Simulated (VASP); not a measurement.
# CN2O (P1) in VASP: notebook, part 2 of 2

VASP 6.6.1.

## (3) Single point, PBE+D3(BJ)

Contents of INCAR:

```
PREC     = Accurate       # precision mode
ENCUT    = 520            # plane-wave cutoff, eV
EDIFF    = 1E-6           # SCF threshold, eV
ISMEAR   = -1             # smearing method
SIGMA    = 0.0259         # smearing width, eV
LREAL    = Auto         
LASPH    = True           # aspherical terms in the spheres
NELM     = 80             # most SCF steps
ALGO     = Normal         # electronic algorithm
ISIF     = 2              # what is computed and relaxed
LWAVE    = False          # write WAVECAR
LCHARG   = True           # write CHGCAR
GGA      = PE             # functional
IVDW     = 12             # dispersion correction
LELF     = True           # ELF
LVHAR    = True         
NBANDS   = 54             # bands
```

Contents of KPOINTS:

```
Automatic mesh
0
Gamma
  2 2 2
  0.5 0.5 0.5
```

Contents of POSCAR:

```
CN2O
1.0
    4.4597647713     -4.4597647713      0.0000000000
    4.4597647713      4.4597647713      0.0000000000
    0.0000000000      0.0000000000      6.3421024851
C N O
4 8 4
Direct
    0.4814777483     -0.0728792922      0.5968979544
    0.1084492176      1.0423641691      0.7177460488
    0.5288355151      0.3059336243      0.3704796644
    0.9137292456      0.6645463723      0.4215217282
    0.4842319294     -0.2001416097      0.1912706398
    0.1671761939      0.5291262255     -0.0608872217
    0.9618952389      0.1913173774      0.1805588924
    0.6160582768      1.4127821361      0.8731954447
    0.1067281627      0.6063524959     -0.2027985204
    0.3925174510     -0.0690956846      0.1217753894
    0.4972756667      1.2799131328      0.8747737857
    0.8906072862      0.0434832351      0.1273941886
    0.6138167909     -0.1289069109      0.7060332138
    0.0422193792      1.1814678061      0.6297361182
    0.3722176135      0.3982308689      0.3597365393
    1.0721747099      0.7239780943      0.3574574844
```

Potentials or basis: VASP PAW PBE potentials, release 64 (C, N, O).

Launch:

```console
$ cat potpaw_PBE.64/C/POTCAR potpaw_PBE.64/N/POTCAR potpaw_PBE.64/O/POTCAR > POTCAR
$ mpirun -np 1 vasp_std > vasp.out
```

Run time: 66 s. Hardware: 1 thread of Intel Xeon Platinum 8124M at 3.00GHz (Skylake/Cascade Lake), shared host; peak memory 0.32 GiB.

It converged, with:

```yaml
Free_energy: -125.4221 eV
Pressure: 5.7 GPa
Largest_force: 3.914 eV/Å
Band_gap_on_the_k_mesh: 4.92 eV
Dispersion_energy_per_atom: -0.091 eV
```

Forces in eV/Å, atoms in the order of the input:
```
C   -0.037  0.124 -0.092
C   -0.784 -2.180  1.493
C   -0.157  0.747  0.060
C   -0.249 -0.099 -0.209
N   -0.149 -1.645  0.431
N   -0.264 -1.551  2.803
N    3.499  1.247  1.234
N   -1.526 -0.249  0.019
N    0.104  1.778 -2.484
N    0.212  1.491 -0.724
N    1.993  0.084 -0.137
N   -3.411 -1.151 -1.344
O    0.061 -0.383  0.261
O    0.743  2.453 -1.507
O    0.144 -0.754  0.169
O   -0.181  0.089  0.028
```

Stress tensor (GPa, compression positive):
```
 3.88  1.75  0.04
 1.75  6.64 -2.14
 0.04 -2.14  6.44
```

Levels at points of the mesh, in eV from the valence-band top:
```tsv
k point	band 38	band 39	band 40	band 41	band 42	band 43
(0.25, 0.25, 0.25)	-0.92	-0.53	-0.02	4.98	5.20	5.32
```

Caveat: the standard files for N, O and F lose accuracy on very short bonds; the cell stands under pressure; the atoms stand as in a frame of molecular dynamics; a shifted mesh leaves out Γ, where band edges can lie; forces of over 1 eV/Å act on the atoms, so gaps and moduli don't describe the material at rest. A k mesh can miss the band edges.

## (4) Single point, PBE+D3(BJ)

Contents of INCAR:

```
SYSTEM = CN2O
PREC = Accurate ; ENCUT = 520
EDIFF = 1E-6 ; ISMEAR = -1
SIGMA = 0.0259 ; LREAL = Auto
LASPH = .TRUE. ; NELM = 60
ALGO = Normal ; ISIF = 2
LWAVE = .FALSE. ; LCHARG = .TRUE.
GGA = PE ; IVDW = 12
LELF = .TRUE. ; LVHAR = .TRUE.
NBANDS = 54
```

KPOINTS is that of step 3.

Contents of POSCAR:

```
CN2O
1.0
    4.4597647713     -4.4597647713      0.0000000000
    4.4597647713      4.4597647713      0.0000000000
    0.0000000000      0.0000000000      6.3421024851
C N O
4 8 4
Direct
    0.5104938526     -0.1767782698      0.6023792597
    0.1068051847      1.0718428539      0.7515203375
    0.4316760185      0.2683817559      0.3679458043
    0.8529050735      0.5729887407      0.3958923726
    0.5332554791     -0.2137352638      0.0855741454
    0.1647427696      0.5463411469     -0.1106819074
    0.9708155524      0.1782851878      0.1867353930
    0.6464037114      1.3464843569      0.9013451002
    0.0155452145      0.6191003655     -0.1641834080
    0.3838831391     -0.1214361133      0.0966856025
    0.5102780341      1.2729238628      0.8172553206
    0.8392096202      0.0798440093      0.1437740879
    0.6681790751     -0.1097141946      0.6679989814
    0.0091179697      1.1769898793      0.6405820482
    0.3096369586      0.4019259068      0.3806977269
    0.9640060004      0.7019567534      0.3416715522
```

Potentials or basis: VASP PAW PBE potentials, release 64 (C, N, O).

Launch:

```console
$ cat potpaw_PBE.64/C/POTCAR potpaw_PBE.64/N/POTCAR potpaw_PBE.64/O/POTCAR > POTCAR
$ mpirun -np 1 vasp_std > vasp.out
```

OUTCAR:

```text
SYSTEM = CN2O
   PREC = Accurate
   ENCUT = 520
   EDIFF = 1E-6
   ISMEAR = -1
   LREAL = Auto
   LASPH = .TRUE.
   NELM = 60
   ISIF = 2
   GGA = PE
   IVDW = 12
 IVDW          = 12

 ion  position               nearest neighbor table
   1  0.510  0.823  0.602-  13 1.16
   2  0.107  0.072  0.752-  14 1.15
   3  0.432  0.268  0.368-  15 1.14
   4  0.853  0.573  0.396-  16 1.13
   5  0.533  0.786  0.086-  10 1.11
   6  0.165  0.546  0.889-   9 1.10
[... 8 lines left out ...]
  15  0.310  0.402  0.381-   3 1.14
  16  0.964  0.702  0.342-   4 1.13

  LATTYP: Found a simple tetragonal cell.
 ALAT       =     6.3070598246
 C/A-ratio  =     1.0055561009

  Lattice vectors:

 A1 = (   4.4597647713,  -4.4597647713,   0.0000000000)
 A2 = (   4.4597647713,   4.4597647713,   0.0000000000)
 A3 = (   0.0000000000,   0.0000000000,   6.3421024851)

Analysis of symmetry for initial positions (statically):
=====================================================================
 Subroutine PRICEL returns:
[... 182 lines left out ...]
 fundamental gap:      5.4092056838
 Fermi energy:        -2.7897869822

 k-point     1 :       0.2500    0.2500    0.2500
  band No.  band energies     occupation
      1     -24.3726      2.00000
      2     -24.1600      2.00000
      3     -24.0807      2.00000
      4     -24.0275      2.00000
      5     -23.7433      2.00000
      6     -23.3463      2.00000
[... 209 lines left out ...]
     51       3.4820      0.00000
     52       3.5486      0.00000
 [bands above 52 left out]

------------------------ aborting loop because EDIFF is reached ----------------------------------------

 Edisp (eV)   -1.44927

 E8    (eV) :    -0.3797

  FORCE on cell =-STRESS in cart. coord.  units (eV):
  Direction    XX          YY          ZZ          XY          YZ          ZX
  --------------------------------------------------------------------------------------
  -------------------------------------------------------------------------------------
  Total      12.75241     6.54944     5.14356    -0.95426    -0.64164     1.45612
  in kB      80.98706    41.59369    32.66537    -6.06021    -4.07485     9.24744
  external pressure =       51.75 kB  Pullay stress =        0.00 kB

 VOLUME and BASIS-vectors are now :
 -----------------------------------------------------------------------------
  energy-cutoff  :      520.00
  volume of cell :      252.28
      direct lattice vectors                 reciprocal lattice vectors
     4.459764771 -4.459764771  0.000000000     0.112113536 -0.112113536  0.000000000
     4.459764771  4.459764771  0.000000000     0.112113536  0.112113536  0.000000000
     0.000000000  0.000000000  6.342102485     0.000000000  0.000000000  0.157676418

 POSITION                                       TOTAL-FORCE (eV/Angst)
 -----------------------------------------------------------------------------------
      5.94806      1.39469      3.82035         1.415883     -0.541761      0.547473
      0.79673     -0.15592      4.76622        -0.070811      0.254595     -0.499573
      3.12209     -0.72825      2.33355         0.094729      0.263486     -0.028125
      6.35915     -1.24836      2.51079        -1.710517     -0.119738      0.426798
      5.88475      1.12836      0.54272        -0.186953     -0.399249      0.073488
      3.17127      1.70184      5.64015         0.459422     -1.510413      0.587938
[... 8 lines left out ...]
      3.17340      0.41159      2.41442         0.222181     -0.347489     -0.047965
      7.42980     -1.16868      2.16692         1.696677      0.001061     -0.531328
 -----------------------------------------------------------------------------------
    total drift:                                0.004516     -0.008083      0.004491

  FREE ENERGIE OF THE ION-ELECTRON SYSTEM (eV)
  ---------------------------------------------------
  free  energy   TOTEN  =      -125.5134144904 eV

  energy  without entropy=     -125.5134144904  energy(sigma->0) =     -125.51341449
```

It took 67 s on 1 thread of Intel Xeon Platinum 8124M at 3.00GHz (Skylake/Cascade Lake), shared host; peak memory 0.32 GiB.

Results:

* Free energy: -125.5134 eV
* Pressure: 5.2 GPa
* Largest force: 7.024 eV/Å
* Band gap on the k mesh: 5.41 eV (least direct gap 5.43 eV)
* Dispersion energy per atom: -0.091 eV

Forces on the atoms (eV/Å):
```
C    1.416 -0.542  0.547
C   -0.071  0.255 -0.500
C    0.095  0.263 -0.028
C   -1.711 -0.120  0.427
N   -0.187 -0.399  0.073
N    0.459 -1.510  0.588
N    6.703 -1.058  1.811
N    0.017  0.340 -0.168
N   -0.498  1.653 -0.507
N   -0.070  0.408  0.245
N    0.176  0.028  0.035
N   -6.571  0.776 -1.567
O   -1.624  0.665 -0.678
O   -0.054 -0.413  0.300
O    0.222 -0.347 -0.048
O    1.697  0.001 -0.531
```

Caveat: the standard files for N, O and F lose accuracy on very short bonds; the cell stands under pressure; the atoms stand as in a frame of molecular dynamics; a shifted mesh leaves out Γ, where band edges can lie; forces of over 1 eV/Å act on the atoms, so gaps and moduli don't describe the material at rest. A k mesh can miss the band edges.

## (5) Summary

| cell | gap on the mesh (eV) | pressure (GPa) | largest force (eV/Å) |
| --- | --- | --- | --- |
| as given, atomic positions A | 5.02 | 7.1 | 4.84 |
| as given, atomic positions B | 4.92 | 5.7 | 3.91 |
| as given, atomic positions C | 5.41 | 5.2 | 7.02 |

Alike in all rows: task single point; level PBE+D3(BJ); potentials or basis VASP PAW PBE potentials, release 64 (C, N, O); no spin polarisation; k mesh 2 × 2 × 2, shifted; cutoff (eV) 520; smearing fermi-dirac 0.0259 eV.

Caveats: the standard files for N, O and F lose accuracy on very short bonds; the cell stands under pressure; the atoms stand as in a frame of molecular dynamics; a shifted mesh leaves out Γ, where band edges can lie; forces of over 1 eV/Å act on the atoms, so gaps and moduli don't describe the material at rest.

Total energies depend on the potentials used, so only differences within one code and one set of settings carry meaning.
